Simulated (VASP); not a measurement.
Runs of VASP 6.6.1 on Ta2O5. The structure is that of space group I4/mmm (No. 139), or close to it. The cells are those of the table. 

```tsv
cell	gap on the mesh (eV)	pressure (GPa)	largest force (eV/Å)
a = 5.908 Å, angles 129.0, 129.0, 75.0°, 7 atoms	(c)	14.3	0.63
a = 5.730 Å, angles 128.7, 128.7, 75.5°, 7 atoms	1.70	36.1	0.18
a = 5.934 Å, angles 131.9, 131.9, 70.5°, 7 atoms	(b)	37.5	6.97
a = 5.999 Å, angles 132.4, 132.4, 69.6°, 7 atoms	1.64	34.1	7.60
a = 6.007 Å, angles 126.1, 126.1, 79.8°, 7 atoms	1.39	-9.4	4.17
a = 5.793 Å, angles 129.3, 129.3, 74.6°, 7 atoms	1.68	31.9	1.53
a = 6.214 Å, angles 130.5, 130.5, 72.6°, 7 atoms	1.48	(a)	1.99
a = 6.139 Å, angles 128.6, 128.6, 75.7°, 7 atoms	1.44	-8.9	0.38
```

Alike in all rows: task single point; level LDA; potentials or basis VASP PAW LDA potentials, release 64 (Ta_pv, O); no spin polarisation; k mesh 8 × 8 × 8; cutoff (eV) 600; smearing gaussian 0.05 eV.

Problem. Fill in the values left out.

Solution. (a) -4.8; (b) 1.66; (c) 1.62.

Caveats: spin-orbit coupling is left out, which moves the levels of the heavy elements; forces of over 1 eV/Å act on the atoms, so gaps and moduli don't describe the material at rest (at least some runs); the stress differs along the axes, from 10 to 17 GPa (at least some runs); the stress differs along the axes, from 29 to 40 GPa (at least some runs); the stress differs along the axes, from 9 to 52 GPa (at least some runs); the stress differs along the axes, from 4 to 49 GPa (at least some runs); the stress differs along the axes, from -17 to 7 GPa (at least some runs).

A k mesh can miss the band edges, and the runs leave out spin-orbit coupling on Ta.

Cost: 8 timed runs behind this (LDA single point; inputs of 7 atoms) took 4.6 to 15 min of wall time each (median 8 min), on one MPI rank of virtual AMD Turin. Launch command: `mpirun -np 1 vasp_std > vasp.out`. The hosts were shared with other jobs.
